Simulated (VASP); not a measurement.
Input of a VASP 6.6.1 run:

File INCAR:

```
SYSTEM = SiNi3
PREC = Accurate ; ENCUT = 690
EDIFF = 1E-6 ; ISMEAR = 0
SIGMA = 0.013000000000000001 ; LREAL = .False.
LASPH = .True. ; NELM = 200
ALGO = Normal ; ISIF = 2
LWAVE = .False. ; LCHARG = .False.
ISPIN = 2 ; MAGMOM = 1 1 1 0
LORBIT = 11 ; LMAXMIX = 4
GGA = PE ; NBANDS = 41
GGA_COMPAT = .False.
```

Contents of KPOINTS:

```
regular mesh
0
Gamma
  8 8 8
  0 0 0
```

POSCAR

```
SiNi3
1.0
    3.5420000000      0.0000000000      0.0000000000
    0.0000000000      3.5420000000      0.0000000000
    0.0000000000      0.0000000000      3.5420000000
Ni Si
3 1
Direct
    0.5000000000      0.5000000000      0.0000000000
    0.5000000000      0.0000000000      0.5000000000
    0.0000000000      0.5000000000      0.5000000000
    0.0000000000      0.0000000000      0.0000000000
```

Potentials or basis: VASP PAW PBE potentials, release 64 (Ni_sv_GW, Si).

Command:

```sh
$ cat potpaw_PBE.64/Ni_sv_GW/POTCAR potpaw_PBE.64/Si/POTCAR > POTCAR
$ mpirun -np 1 vasp_std > vasp.out
```

Task: What does it give for the net moment?

Result: 0.00 μB per cell.

Task: What does it give for the pressure?

Result: -6.9 GPa.

Task: What does it give for the band gap on the k mesh?

Result: Zero (filled and empty bands overlap).

Caveat: the cell stands under tension; the moments typed at the start vanished in this run.

The PBE single point behind this (4 atoms in its input) took 3.9 min on one MPI rank of Intel Xeon Platinum 8259CL (Skylake/Cascade Lake). The host was shared with other jobs.
